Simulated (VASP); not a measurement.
# Si (Fd-3m) in VASP: a series of runs

Si is run at these levels: LDA; tasks: single point.

Everything below comes from runs of VASP 6.6.1. Logs are shortened: lines on timing, memory, paths and dates and some standing lists are left out, and cuts for length are marked.

## (1) The cell of the first run

The structure is cubic, space group Fd-3m (No. 227). The conventional cell has a = 5.402 Å, b = 5.402 Å, c = 5.402 Å, α = 90.00°, β = 90.00°, γ = 90.00°. Si (site symmetry -43m) has 4 Si at 2.34 Å within 3.1 Å.

## (2) Single point, LDA

Input file INCAR:

```
SYSTEM = Si
PREC     = Accurate       ! precision mode
ENCUT    = 500            ! plane-wave cutoff, eV
EDIFF    = 1E-6           ! SCF threshold, eV
ISMEAR   = 0              ! smearing method
SIGMA    = 0.02           ! smearing width, eV
LREAL    = .False.        ! projectors in reciprocal space
LASPH    = .True.         ! aspherical terms in the spheres
NELM     = 120            ! most SCF steps
ALGO     = Normal         ! electronic algorithm
ISIF     = 2              ! what is computed and relaxed
LWAVE    = .False.        ! write WAVECAR
LCHARG   = .True.         ! write CHGCAR
LELF     = .True.         ! ELF
LVHAR    = .True.       
NBANDS   = 11             ! bands
GGA_COMPAT= .False.
```

Input file KPOINTS:

```
Automatic mesh
0
Gamma
  12 12 12
  0 0 0
```

Input file POSCAR:

```
Si
1.0
    0.0000000000      2.7009841755      2.7009841755
    2.7009841755      0.0000000000      2.7009841755
    2.7009841755      2.7009841755      0.0000000000
Si
2
Direct
    0.7500000000      0.7500000000      0.7500000000
    0.5000000000      0.5000000000      0.5000000000
```

Potentials or basis: VASP PAW LDA potentials, release 64 (Si).

Started as:

```
$ cat potpaw_LDA.64/Si/POTCAR > POTCAR
$ mpirun -np 1 vasp_std > vasp.out
```

OUTCAR:

```text
SYSTEM = Si
   PREC = Accurate
   ENCUT = 500
   EDIFF = 1E-6
   ISMEAR = 0
   LREAL = .False.
   LASPH = .True.
   NELM = 120
   ISIF = 2

 ion  position               nearest neighbor table
   1  0.750  0.750  0.750-   2 2.34   2 2.34   2 2.34   2 2.34
   2  0.500  0.500  0.500-   1 2.34   1 2.34   1 2.34   1 2.34

  LATTYP: Found a face centered cubic cell.
 ALAT       =     5.4019683510

  Lattice vectors:

 A1 = (   0.0000000000,   2.7009841755,   2.7009841755)
 A2 = (   2.7009841755,   0.0000000000,   2.7009841755)
 A3 = (   2.7009841755,   2.7009841755,   0.0000000000)

Analysis of symmetry for initial positions (statically):
=====================================================================
 Subroutine PRICEL returns:
 Original cell was already a primitive cell.

 Routine SETGRP: Setting up the symmetry group for a
 face centered cubic supercell.

 Subroutine GETGRP returns: Found 48 space group operations
 (whereof 24 operations were pure point group operations)
 out of a pool of 48 trial point group operations.

The static configuration has the point symmetry T_d .
 The point group associated with its full space group is O_h .

Analysis of symmetry for dynamics (positions and initial velocities):
=====================================================================
 Subroutine PRICEL returns:
 Original cell was already a primitive cell.

 Routine SETGRP: Setting up the symmetry group for a
 face centered cubic supercell.

 Subroutine GETGRP returns: Found 48 space group operations
 (whereof 24 operations were pure point group operations)
 out of a pool of 48 trial point group operations.

The dynamic configuration has the point symmetry T_d .
 The point group associated with its full space group is O_h .

 Subroutine INISYM returns: Found 48 space group operations
 (whereof 24 operations are pure point group operations),
 and found     1 'primitive' translations

----------------------------------------------------------------------------------------

                                     Primitive cell

  volume of cell :      39.4091

  direct lattice vectors                    reciprocal lattice vectors
     0.000000000  2.700984175  2.700984175    -0.185117708  0.185117708  0.185117708
     2.700984175  0.000000000  2.700984175     0.185117708 -0.185117708  0.185117708
     2.700984175  2.700984175  0.000000000     0.185117708  0.185117708 -0.185117708

  length of vectors
     3.819768453  3.819768453  3.819768453     0.320633276  0.320633276  0.320633276

  position of ions in fractional coordinates (direct lattice)
     0.750000000  0.750000000  0.750000000
     0.500000000  0.500000000  0.500000000

[... 88 lines left out ...]
   NUPDOWN=      -1.0000    fix difference up-down
   EMIN   =  10.00;   EMAX   =-10.00  energy-range for DOS
   EFERMI =   0.00;   METHOD = LEGACY
   ISMEAR =     0;   SIGMA  =   0.02  broadening in eV -4-tet -1-fermi 0-gaus
   EFERMI_NEDOS =   21; number of points for ismear=-14 and -15
   IALGO  =     38    algorithm
   IMIX   =      4    mixing-type and parameters
     AMIX     =   0.40;   BMIX     =  1.00
     AMIX_MAG =   1.60;   BMIX_MAG =  1.00
  volume/ion in A,a.u.               =      19.70       132.97
  Fermi-wavevector in a.u.,A,eV,Ry     =   0.962143  1.818186 12.595164  0.925718
  Thomas-Fermi vector in A             =   2.091576
   LORBIT       =      0    0 simple, 1 ext, 2 COOP (PROOUT), +10 PAW based schemes
   GGA     = CA    functional components
   LHFCALC =     F    Hartree Fock is set to
   AEXX    =    0.0000 exact exchange contribution
   IVDW    =     0    specifies the selected vdW correction
   LEPSILON=     F    determine dielectric tensor
   LRPA    =     F    only Hartree local field effects (RPA)
 non-spin polarized calculation
 Gauss-broadening in eV      SIGMA  =   0.02
  energy-cutoff  :      500.00
  volume of cell :       39.41
 maximum number of plane-waves:      1018
   NGX = 13   NGY = 13   NGZ = 13

 number of electron       8.0000001 magnetization

 Free energy of the ion-electron system (eV)
  ---------------------------------------------------
  ext. energy  EPLUGINS =         0.00000000
  ---------------------------------------------------
  free energy    TOTEN  =       -11.91970236 eV

  energy without entropy =      -11.91970236  energy(sigma->0) =      -11.91970236

 E-fermi :   6.0933     XC(G=0):  -9.6657

 val. band max:        5.9330536785   @ k =   0.0000   0.0000   0.0000
 cond. band min:       6.3751057413   @ k =   0.4167   0.4167   0.0000
 fundamental gap:      0.4420520628
 Fermi energy:         6.0932742926

 k-point     1 :       0.0000    0.0000    0.0000
  band No.  band energies     occupation
      1      -6.1334      2.00000
      2       5.9331      2.00000
      3       5.9331      2.00000
      4       5.9331      2.00000
      5       8.4640      0.00000
      6       8.4640      0.00000
      7       8.4640      0.00000
      8       9.3252      0.00000
      9      13.6691      0.00000
     10      13.6691      0.00000
     11      13.6786      0.00000
[... 309 lines left out ...]
 k-point    24 :      -0.4167    0.1667    0.0000
  band No.  band energies     occupation
      1      -3.4790      2.00000
      2      -0.9116      2.00000
      3       2.8878      2.00000
      4       4.3204      2.00000
      5       8.0415      0.00000
      6       9.9519      0.00000
      7      10.2903      0.00000
      8      13.8666      0.00000
      9      14.4240      0.00000
     10      14.7071      0.00000
     11      17.0300      0.00000

 [... further k-points ...]

------------------------ aborting loop because EDIFF is reached ----------------------------------------

  FORCE on cell =-STRESS in cart. coord.  units (eV):
  Direction    XX          YY          ZZ          XY          YZ          ZX
  --------------------------------------------------------------------------------------
  -------------------------------------------------------------------------------------
  Total        0.0112048      0.0112048      0.0112048     -0.0000000      0.0000000      0.0000000
  in kB        0.4555331      0.4555331      0.4555331     -0.0000000      0.0000000      0.0000000
  external PRESSURE =       0.4555331 kB  Pullay stress =       0.0000000 kB

 VOLUME and BASIS-vectors are now :
 -----------------------------------------------------------------------------
  energy-cutoff  :      500.00
  volume of cell :       39.41
      direct lattice vectors                 reciprocal lattice vectors
     0.000000000  2.700984175  2.700984175    -0.185117708  0.185117708  0.185117708
     2.700984175  0.000000000  2.700984175     0.185117708 -0.185117708  0.185117708
     2.700984175  2.700984175  0.000000000     0.185117708  0.185117708 -0.185117708

 POSITION                                       TOTAL-FORCE (eV/Angst)
 -----------------------------------------------------------------------------------
      4.05148      4.05148      4.05148         0.000000      0.000000      0.000000
      2.70098      2.70098      2.70098        -0.000000     -0.000000     -0.000000
 -----------------------------------------------------------------------------------
    total drift:                                0.000000      0.000000     -0.000000

  FREE ENERGIE OF THE ION-ELECTRON SYSTEM (eV)
  ---------------------------------------------------
  free  energy   TOTEN  =       -11.9197023566 eV

  energy  without entropy=      -11.9197023566  energy(sigma->0) =      -11.91970236
```

stdout:

```text
POSCAR found type information on POSCAR Si
 POSCAR found :  1 types and       2 ions
 scaLAPACK will be used
 LDA part: xc-table for (Slater(with rela. corr.)+CA(PZ))
 , standard interpolation
 POSCAR, INCAR and KPOINTS ok, starting setup
 FFT: planning ... GRIDC
 FFT: planning ... GRID_SOFT
 FFT: planning ... GRID
 WAVECAR not read
 entering main loop
```

It took 22 s on 1 thread of Intel Xeon 8481C, shared host; peak memory 0.14 GiB.

Results:

```yaml
Free_energy: -11.9197 eV
Pressure: 0.0 GPa
Band_gap_on_the_k_mesh: 0.44 eV (least direct gap 2.53 eV)
```

## (3) Single point, LDA (17.93 Å³/atom)

This run uses another cell than the first one, of 17.93 Å³/atom.

Input file INCAR:

```
SYSTEM = Si
PREC     = Accurate       ! precision mode
ENCUT    = 500            ! plane-wave cutoff, eV
EDIFF    = 1E-6           ! SCF threshold, eV
ISMEAR   = 0              ! smearing method
SIGMA    = 0.02           ! smearing width, eV
LREAL    = .FALSE.        ! projectors in reciprocal space
LASPH    = .TRUE.         ! aspherical terms in the spheres
NELM     = 120            ! most SCF steps
ALGO     = Normal         ! electronic algorithm
ISIF     = 2              ! what is computed and relaxed
LWAVE    = .FALSE.        ! write WAVECAR
LCHARG   = .FALSE.        ! write CHGCAR
NBANDS   = 11             ! bands
GGA_COMPAT= .FALSE.
```

Input file KPOINTS:

```
Automatic mesh
0
G
  12 12 12
  0 0 0
```

Input file POSCAR:

```
Si
1.0
    0.0000000000      2.6173944098      2.6173944098
    2.6173944098      0.0000000000      2.6173944098
    2.6173944098      2.6173944098      0.0000000000
Si
2
Direct
    0.7500000000      0.7500000000      0.7500000000
    0.5000000000      0.5000000000      0.5000000000
```

Potentials or basis: VASP PAW LDA potentials, release 64 (Si).

Started as:

```
$ cat potpaw_LDA.64/Si/POTCAR > POTCAR
$ mpirun -np 1 vasp_std > vasp.out
```

OUTCAR:

```text
SYSTEM = Si
   PREC = Accurate
   ENCUT = 500
   EDIFF = 1E-6
   ISMEAR = 0
   LREAL = .FALSE.
   LASPH = .TRUE.
   NELM = 120
   ISIF = 2

 ion  position               nearest neighbor table
   1  0.750  0.750  0.750-   2 2.27   2 2.27   2 2.27   2 2.27
   2  0.500  0.500  0.500-   1 2.27   1 2.27   1 2.27   1 2.27

  LATTYP: Found a face centered cubic cell.
 ALAT       =     5.2347888196

  Lattice vectors:

 A1 = (   0.0000000000,   2.6173944098,   2.6173944098)
 A2 = (   2.6173944098,   0.0000000000,   2.6173944098)
 A3 = (   2.6173944098,   2.6173944098,   0.0000000000)

Analysis of symmetry for initial positions (statically):
=====================================================================
 Subroutine PRICEL returns:
 Original cell was already a primitive cell.

 Routine SETGRP: Setting up the symmetry group for a
 face centered cubic supercell.

 Subroutine GETGRP returns: Found 48 space group operations
 (whereof 24 operations were pure point group operations)
 out of a pool of 48 trial point group operations.

The static configuration has the point symmetry T_d .
 The point group associated with its full space group is O_h .

Analysis of symmetry for dynamics (positions and initial velocities):
=====================================================================
 Subroutine PRICEL returns:
 Original cell was already a primitive cell.

 Routine SETGRP: Setting up the symmetry group for a
 face centered cubic supercell.

 Subroutine GETGRP returns: Found 48 space group operations
 (whereof 24 operations were pure point group operations)
 out of a pool of 48 trial point group operations.

The dynamic configuration has the point symmetry T_d .
 The point group associated with its full space group is O_h .

 Subroutine INISYM returns: Found 48 space group operations
 (whereof 24 operations are pure point group operations),
 and found     1 'primitive' translations

----------------------------------------------------------------------------------------

                                     Primitive cell

  volume of cell :      35.8622

  direct lattice vectors                    reciprocal lattice vectors
     0.000000000  2.617394410  2.617394410    -0.191029674  0.191029674  0.191029674
     2.617394410  0.000000000  2.617394410     0.191029674 -0.191029674  0.191029674
     2.617394410  2.617394410  0.000000000     0.191029674  0.191029674 -0.191029674

  length of vectors
     3.701554672  3.701554672  3.701554672     0.330873101  0.330873101  0.330873101

  position of ions in fractional coordinates (direct lattice)
     0.750000000  0.750000000  0.750000000
     0.500000000  0.500000000  0.500000000

  ion indices of the primitive-cell ions
   primitive index   ion index
                 1           1
                 2           2

----------------------------------------------------------------------------------------

 KPOINTS: Automatic mesh

Automatic generation of k-mesh.
 Grid dimensions read from file:
 generate k-points for:   12   12   12

 Generating k-lattice:

  Cartesian coordinates                     Fractional coordinates (reciprocal lattice)
    -0.015919139  0.015919139  0.015919139     0.083333333  0.000000000  0.000000000
     0.015919139 -0.015919139  0.015919139     0.000000000  0.083333333  0.000000000
     0.015919139  0.015919139 -0.015919139     0.000000000  0.000000000  0.083333333

[... 39 lines left out ...]
   number of dos      NEDOS =    301   number of ions     NIONS =      2
   total plane-waves  NPLWV =  21952
   dimension x,y,z NGX =    28 NGY =   28 NGZ =   28
   dimension x,y,z NGXF=    56 NGYF=   56 NGZF=   56
   ions per type =               2
   NGX,Y,Z   is equivalent  to a cutoff of  12.58, 12.58, 12.58 a.u.
   NGXF,Y,Z  is equivalent  to a cutoff of  25.15, 25.15, 25.15 a.u.
 SYSTEM =  Si
   PREC   = accura    normal or accurate (medium, high low for compatibility)
   ISTART =      0    job   : 0-new  1-cont  2-samecut
   ICHARG =      2    charge: 1-file 2-atom 10-const
   ISPIN  =      1    spin polarized calculation?
   LNONCOLLINEAR =      F non collinear calculations
   LSORBIT =      F    spin-orbit coupling
   LASPH  =      T    aspherical Exc in radial PAW
   ENCUT  =  500.0 eV  36.75 Ry    6.06 a.u.   6.75  6.75  6.75*2*pi/ulx,y,z
   NELM   =    120;   NELMIN=  2; NELMDL= -5     # of ELM steps
   EDIFF  = 0.1E-05   stopping-criterion for ELM
   LREAL  =      F    real-space projection
   EDIFFG = 0.1E-04   stopping-criterion for IOM
   NSW    =      0    number of steps for IOM
   IBRION =     -1    ionic relax: 0-MD 1-quasi-New 2-CG
   NFREE  =      0    steps in history (QN), initial steepest desc. (CG)
   ISIF   =      2    stress and relaxation
   ISYM   =      2    0-nonsym 1-usesym 2-fastsym
   POTIM  = 0.5000    time-step for ionic-motion
   TEBEG  =    0.0;   TEEND  =   0.0 temperature during run
   PSTRESS=    0.0 pullay stress
   NELECT =       8.0000    total number of electrons
   NUPDOWN=      -1.0000    fix difference up-down
   EMIN   =  10.00;   EMAX   =-10.00  energy-range for DOS
   EFERMI =   0.00;   METHOD = LEGACY
   ISMEAR =     0;   SIGMA  =   0.02  broadening in eV -4-tet -1-fermi 0-gaus
   EFERMI_NEDOS =   21; number of points for ismear=-14 and -15
   IALGO  =     38    algorithm
   IMIX   =      4    mixing-type and parameters
     AMIX     =   0.40;   BMIX     =  1.00
     AMIX_MAG =   1.60;   BMIX_MAG =  1.00
  volume/ion in A,a.u.               =      17.93       121.01
  Fermi-wavevector in a.u.,A,eV,Ry     =   0.992870  1.876252 13.412495  0.985791
  Thomas-Fermi vector in A             =   2.124712
   LORBIT       =      0    0 simple, 1 ext, 2 COOP (PROOUT), +10 PAW based schemes
   GGA     = CA    functional components
   LHFCALC =     F    Hartree Fock is set to
   AEXX    =    0.0000 exact exchange contribution
   IVDW    =     0    specifies the selected vdW correction
   LEPSILON=     F    determine dielectric tensor
   LRPA    =     F    only Hartree local field effects (RPA)
 non-spin polarized calculation
 Gauss-broadening in eV      SIGMA  =   0.02
  energy-cutoff  :      500.00
  volume of cell :       35.86
 maximum number of plane-waves:       941
   NGX = 13   NGY = 13   NGZ = 13

 number of electron       7.9999999 magnetization

 Free energy of the ion-electron system (eV)
  ---------------------------------------------------
  ext. energy  EPLUGINS =         0.00000000
  ---------------------------------------------------
  free energy    TOTEN  =       -11.80472046 eV

  energy without entropy =      -11.80472046  energy(sigma->0) =      -11.80472046

 E-fermi :   7.0364     XC(G=0): -10.0262

 val. band max:        6.9518739949   @ k =   0.0000   0.0000   0.0000
 cond. band min:       7.2160816921   @ k =   0.4167   0.4167   0.0000
 fundamental gap:      0.2642076972
 Fermi energy:         7.0363696633

 k-point     1 :       0.0000    0.0000    0.0000
  band No.  band energies     occupation
      1      -5.7939      2.00000
      2       6.9519      2.00000
      3       6.9519      2.00000
      4       6.9519      2.00000
      5       9.5162      0.00000
      6       9.5162      0.00000
      7       9.5162      0.00000
      8      11.4691      0.00000
      9      14.7282      0.00000
     10      14.7282      0.00000
     11      15.1182      0.00000
[... 309 lines left out ...]
 k-point    24 :      -0.4167    0.1667    0.0000
  band No.  band energies     occupation
      1      -2.8700      2.00000
      2      -0.3064      2.00000
      3       3.6891      2.00000
      4       5.2058      2.00000
      5       9.0769      0.00000
      6      11.2125      0.00000
      7      11.3552      0.00000
      8      15.2675      0.00000
      9      15.8723      0.00000
     10      15.9576      0.00000
     11      18.5617      0.00000

 [... further k-points ...]

------------------------ aborting loop because EDIFF is reached ----------------------------------------

  FORCE on cell =-STRESS in cart. coord.  units (eV):
  Direction    XX          YY          ZZ          XY          YZ          ZX
  --------------------------------------------------------------------------------------
  -------------------------------------------------------------------------------------
  Total        2.5020958      2.5020958      2.5020958      0.0000000     -0.0000000      0.0000000
  in kB      111.7833220    111.7833220    111.7833220      0.0000000     -0.0000000      0.0000000
  external PRESSURE =     111.7833220 kB  Pullay stress =       0.0000000 kB

 VOLUME and BASIS-vectors are now :
 -----------------------------------------------------------------------------
  energy-cutoff  :      500.00
  volume of cell :       35.86
      direct lattice vectors                 reciprocal lattice vectors
     0.000000000  2.617394410  2.617394410    -0.191029674  0.191029674  0.191029674
     2.617394410  0.000000000  2.617394410     0.191029674 -0.191029674  0.191029674
     2.617394410  2.617394410  0.000000000     0.191029674  0.191029674 -0.191029674

 POSITION                                       TOTAL-FORCE (eV/Angst)
 -----------------------------------------------------------------------------------
      3.92609      3.92609      3.92609        -0.000000     -0.000000     -0.000000
      2.61739      2.61739      2.61739         0.000000      0.000000      0.000000
 -----------------------------------------------------------------------------------
    total drift:                               -0.000000      0.000000     -0.000000

  FREE ENERGIE OF THE ION-ELECTRON SYSTEM (eV)
  ---------------------------------------------------
  free  energy   TOTEN  =       -11.8047204566 eV

  energy  without entropy=      -11.8047204566  energy(sigma->0) =      -11.80472046
```

Wall time 19 s (1 thread of Intel Xeon 8481C, shared host); peak memory 0.14 GiB.

What came out:

- Free energy: -11.8047 eV
- Pressure: 11.2 GPa
- Band gap on the k mesh: 0.26 eV (least direct gap 2.56 eV)

Caveat: the cell stands under pressure.
